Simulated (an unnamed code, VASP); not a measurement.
# Two plane-wave programs on Zr2BN3

```
Zr B N
1.0
     3.30444    0.00000    0.00000
     0.00000    1.50860    6.57803
     0.00000   -1.50860    6.57803
Zr B N
2 1 3
Direct
  0.50000 0.49367 0.49367
  0.00000 0.79914 0.79914
  0.50000 0.21000 0.21000
  0.50000 0.66670 0.66670
  0.50000 0.32618 0.32618
  0.00000 0.97942 0.97942
```

Change from the starting cell: the structure that the rattled cell fell into.

Alike in both runs: task relaxation of cell and atoms; functional PBE; k mesh 12 × 12 × 12; occupations gaussian, width 0.1 eV; no spin polarisation.

```csv
,VASP,unnamed code
version,VASP 6.6.1,unnamed code
potentials or method,"VASP PAW PBE potentials, release 64 (Zr_sv, B, N)","scalar-relativistic, plane waves, PAW"
plane-wave cutoff (eV),600,420
valence electrons in the cell,42,42
```

```csv
,VASP,unnamed code,unnamed code less VASP
"gap on the k mesh at the Fermi level, each at its own relaxed structure (eV)",none,none,-
relaxed volume (Å³/atom),10.94,10.93,-0.004
relaxed length of the cell vector where the two differ most in proportion (Å),3.307,3.306,-0.0008
```

A gap of «none» marks a metal or a gap that the smearing closes.

How long it took:

- unnamed code: 205 s of wall time on 1 thread of an Intel Xeon 6975P-C (Granite Rapids), started by `dft run input.yaml --threads 1 --pin off --max-ram 2560MiB --backend cpu --events-out ev --progress --plain --runs-dir out`.

Each run was timed once on a host shared with other jobs, which can slow it. The unnamed code's time covers its whole relaxation, of 7 steps. The unnamed code was a development build.
